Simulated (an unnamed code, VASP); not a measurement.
SiC in VASP and in the unnamed code

```
Si C
1.0
     3.05290    0.00000    0.00000
    -1.52645    2.64389    0.00000
     0.00000    0.00000    5.42897
Si C
2 2
Direct
  0.33333 0.66667 0.00601
  0.66667 0.33333 0.50601
  0.33333 0.66667 0.37899
  0.66667 0.33333 0.87899
```

Alike in both runs: functional LDA; k mesh 12 × 12 × 6; occupations gaussian, width 0.05 eV; no spin polarisation.

The unnamed code relaxed the structure, and its values are those at the end. VASP's run is a single point on that final structure, the one shown.

|  | VASP | unnamed code |
| --- | --- | --- |
| version | VASP 6.6.1 | unnamed code |
| potentials or method | VASP PAW LDA potentials, release 64 (Si, C), cutoff 520 eV | scalar-relativistic, plane waves, PAW |
| valence electrons in the cell | 16 | 16 |

```csv
,VASP,unnamed code,unnamed code less VASP
gap on the k mesh at the Fermi level (eV),1.85,1.87,+0.019
least direct gap on the mesh (eV),3.85,3.85,-0.004
pressure (GPa),-13.5,-13.9,-0.37
```

LDA's correlation is that of Perdew and Zunger in VASP and of Perdew and Wang (1992) in the unnamed code. The unnamed code's warnings: stress scf threshold loose.

Cost of the runs:

|  | VASP | unnamed code |
| --- | --- | --- |
| wall time | not given | 36 s |
| run on | 1 core | 1 thread |
| processor | Intel Xeon Platinum 8175M (Skylake/Cascade Lake) | Arm Neoverse N1 |
| launch command | `mpirun -np 1 vasp_std > vasp.out` | `dft run input.yaml --threads 1 --pin off --max-ram 2048MiB --backend cpu --events-out ev --progress --plain --runs-dir out` |

Each run was timed once on a shared host, so it is rough. The unnamed code's time covers its whole relaxation, of 4 steps. The unnamed code was a development build.
